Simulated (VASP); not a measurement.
# Ti (P6_3/mmc) in VASP: single point with LDA

Aim: the single point of Ti with LDA.

Program: VASP 6.6.1. These are calculated values, not measurements. Logs are shortened: lines on timing, memory, paths and dates and some standing lists are left out, and cuts for length are marked.

### Step 1. The cell of the first run

Symmetry: P6_3/mmc, No. 194, hexagonal system. The conventional cell has a = 2.973 Å, b = 2.973 Å, c = 4.714 Å, α = 90.00°, β = 90.00°, γ = 120.00°. Within 3.8 Å of Ti (site symmetry -6m2) lie 12 Ti at 2.92 to 2.97 Å.

### Step 2. Single point, LDA, collinear spin (18.05 Å³/atom)

INCAR

```
PREC = Accurate
ENCUT = 520
EDIFF = 1E-6
ISMEAR = -1
SIGMA = 0.05
LREAL = False
LASPH = True
NELM = 150
ALGO = Normal
ISIF = 2
LWAVE = False
LCHARG = False
ISPIN = 2
MAGMOM = 1 1
LORBIT = 11
LMAXMIX = 4
GGA = CA
NBANDS = 23
```

KPOINTS

```
Automatic mesh
0
Gamma
  21 21 12
```

POSCAR

```
Ti
1.0
    2.9732651555      0.0000000000      0.0000000000
   -1.4866325778      2.5749231569      0.0000000000
    0.0000000000      0.0000000000      4.7144466161
Ti
2
Direct
    0.3333333333      0.6666666667      0.2500000000
    0.6666666667      0.3333333333      0.7500000000
```

Potentials or basis: VASP PAW LDA potentials, release 64 (Ti_sv).

Started as:

```sh
$ cat potpaw_LDA.64/Ti_sv/POTCAR > POTCAR
$ mpirun -np 1 vasp_std > vasp.out
```

OUTCAR:

```text
PREC = Accurate
   ENCUT = 520
   EDIFF = 1E-6
   ISMEAR = -1
   LREAL = False
   LASPH = True
   NELM = 150
   ISIF = 2
   ISPIN = 2
   LORBIT = 11
   GGA = CA

 ion  position               nearest neighbor table
   1  0.333  0.667  0.250-   2 2.92   2 2.92   2 2.92   2 2.92   2 2.92   2 2.92
   2  0.667  0.333  0.750-   1 2.92   1 2.92   1 2.92   1 2.92   1 2.92   1 2.92

  LATTYP: Found a hexagonal cell.
 ALAT       =     2.9732651555
 C/A-ratio  =     1.5856125739

  Lattice vectors:

 A1 = (   2.9732651555,   0.0000000000,   0.0000000000)
 A2 = (  -1.4866325778,   2.5749231569,   0.0000000000)
 A3 = (   0.0000000000,   0.0000000000,   4.7144466161)

Analysis of symmetry for initial positions (statically):
=====================================================================
 Subroutine PRICEL returns:
 Original cell was already a primitive cell.

 Routine SETGRP: Setting up the symmetry group for a
 hexagonal supercell.

 Subroutine GETGRP returns: Found 24 space group operations
 (whereof 12 operations were pure point group operations)
 out of a pool of 24 trial point group operations.

The static configuration has the point symmetry D_3d.
 The point group associated with its full space group is D_6h.

Analysis of symmetry for dynamics (positions and initial velocities):
=====================================================================
 Subroutine PRICEL returns:
 Original cell was already a primitive cell.

 Routine SETGRP: Setting up the symmetry group for a
 hexagonal supercell.

 Subroutine GETGRP returns: Found 24 space group operations
 (whereof 12 operations were pure point group operations)
 out of a pool of 24 trial point group operations.

The dynamic configuration has the point symmetry D_3d.
 The point group associated with its full space group is D_6h.

Analysis of structural, dynamic, and magnetic symmetry:
=====================================================================
 Subroutine PRICEL returns:
 Original cell was already a primitive cell.

 Routine SETGRP: Setting up the symmetry group for a
 hexagonal supercell.

 Subroutine GETGRP returns: Found 24 space group operations
 (whereof 12 operations were pure point group operations)
 out of a pool of 24 trial point group operations.

The overall configuration has the point symmetry D_3d.
 The point group associated with its full space group is D_6h.
[... 117 lines left out ...]
   IMIX   =      4    mixing-type and parameters
     AMIX     =   0.40;   BMIX     =  1.00
     AMIX_MAG =   1.60;   BMIX_MAG =  1.00
  volume/ion in A,a.u.               =      18.05       121.79
  Fermi-wavevector in a.u.,A,eV,Ry     =   1.428902  2.700233 27.779834  2.041760
  Thomas-Fermi vector in A             =   2.548913
   LORBIT       =     11    0 simple, 1 ext, 2 COOP (PROOUT), +10 PAW based schemes
   GGA     = CA    functional components
   LHFCALC =     F    Hartree Fock is set to
   AEXX    =    0.0000 exact exchange contribution
   IVDW    =     0    specifies the selected vdW correction
   LEPSILON=     F    determine dielectric tensor
   LRPA    =     F    only Hartree local field effects (RPA)
 spin polarized calculation
  energy-cutoff  :      520.00
  volume of cell :       36.09
 maximum number of plane-waves:      1014
 NGX is ok and might be reduce to    24

 number of electron      24.0000002 magnetization       0.0020581

 number of electron      24.0000002 magnetization      -0.0001721

 Free energy of the ion-electron system (eV)
  ---------------------------------------------------
  ext. energy  EPLUGINS =         0.00000000
  ---------------------------------------------------
  free energy    TOTEN  =       -16.95113141 eV

  energy without entropy =      -16.93209397  energy(sigma->0) =      -16.94161269

 E-fermi :   7.6903     XC(G=0): -11.6016

 val. band max:        7.6874717194   @ k =   0.3810   0.1905   0.5000
 cond. band min:       7.6905423901   @ k =   0.1905   0.0000   0.3333
 fundamental gap:      0.0030706707
 Fermi energy:         7.6903113588

 spin component 1

 k-point     1 :       0.0000    0.0000    0.0000
  band No.  band energies     occupation
      1     -48.5323      1.00000
      2     -48.4088      1.00000
      3     -25.4727      1.00000
      4     -24.8812      1.00000
      5     -24.8812      1.00000
      6     -24.8272      1.00000
[... 613 lines left out ...]
     22      18.9293      0.00000
     23      20.3167      0.00000

 [... further k-points ...]

 spin component 2

 k-point     1 :       0.0000    0.0000    0.0000
  band No.  band energies     occupation
      1     -48.5324      1.00000
      2     -48.4089      1.00000
      3     -25.4728      1.00000
      4     -24.8813      1.00000
      5     -24.8813      1.00000
      6     -24.8273      1.00000
[... 613 lines left out ...]
     22      18.9292      0.00000
     23      20.3167      0.00000

 [... further k-points ...]

------------------------ aborting loop because EDIFF is reached ----------------------------------------

  FORCE on cell =-STRESS in cart. coord.  units (eV):
  Direction    XX          YY          ZZ          XY          YZ          ZX
  --------------------------------------------------------------------------------------
  -------------------------------------------------------------------------------------
  Total       -2.6279322     -2.6279322     -2.7406134      0.0000000      0.0000000      0.0000000
  in kB     -116.6530491   -116.6530491   -121.6549322      0.0000000      0.0000000      0.0000000
  external PRESSURE =    -118.3203435 kB  Pullay stress =       0.0000000 kB

 VOLUME and BASIS-vectors are now :
 -----------------------------------------------------------------------------
  energy-cutoff  :      520.00
  volume of cell :       36.09
      direct lattice vectors                 reciprocal lattice vectors
     2.973265156  0.000000000  0.000000000     0.336330582  0.194180552  0.000000000
    -1.486632578  2.574923157  0.000000000     0.000000000  0.388361104  0.000000000
     0.000000000  0.000000000  4.714446616     0.000000000  0.000000000  0.212113973

 POSITION                                       TOTAL-FORCE (eV/Angst)
 -----------------------------------------------------------------------------------
     -0.00000      1.71662      1.17861        -0.000000      0.000000      0.000000
      1.48663      0.85831      3.53583         0.000000     -0.000000      0.000000
 -----------------------------------------------------------------------------------
    total drift:                               -0.000000      0.000000     -0.000000

  FREE ENERGIE OF THE ION-ELECTRON SYSTEM (eV)
  ---------------------------------------------------
  free  energy   TOTEN  =       -16.9511314143 eV

  energy  without entropy=      -16.9320939745  energy(sigma->0) =      -16.94161269

 total charge

# of ion       s       p       d       tot
------------------------------------------
    1        2.245   6.109   1.881  10.235
    2        2.245   6.109   1.881  10.235
--------------------------------------------------
tot          4.490  12.218   3.762  20.470

 magnetization (x)

# of ion       s       p       d       tot
------------------------------------------
    1       -0.000  -0.000  -0.000  -0.000
    2       -0.000  -0.000  -0.000  -0.000
--------------------------------------------------
tot         -0.000  -0.000  -0.000  -0.000
```

It took 5.7 min on 1 thread of AMD EPYC 9R14 (Zen 4), shared host; peak memory 0.41 GiB.

Results:

| Quantity | Value |
| --- | --- |
| Free energy | -16.9511 eV |
| Pressure | -11.8 GPa |
| Band gap on the k mesh | zero (filled and empty bands overlap) |
| Net moment | 0.00 μB per cell |
| Valence electrons inside the program's atomic spheres | Ti 10.23 |

Stress tensor (GPa, compression positive):
```
-11.67   0.00   0.00
  0.00 -11.67   0.00
  0.00   0.00 -12.17
```

Levels at points of the mesh, in eV from the Fermi level:
Spin up:
| k point | band 9 | band 10 | band 11 | band 12 | band 13 | band 14 | band 15 | band 16 |
| --- | --- | --- | --- | --- | --- | --- | --- | --- |
| (0.00, 0.00, 0.00) | -6.03 | -2.58 | 0.73 | 0.73 | 0.77 | 0.83 | 1.19 | 1.19 |
| (0.00, 0.00, 0.50) | -4.23 | -4.23 | 0.08 | 0.08 | 0.63 | 0.63 | 0.63 | 0.63 |
Spin down:
```
           k point  band 8  band 9  band 10  band 11  band 12  band 13  band 14  band 15  band 16  band 17
(0.00, 0.00, 0.00)  -32.48   -6.03    -2.58     0.73     0.73     0.77     0.83     1.19     1.19     1.52
(0.00, 0.00, 0.50)  -32.53   -4.23    -4.23     0.08     0.08     0.63     0.63     0.63     0.63     2.64
```

Caveat: the cell stands under tension.
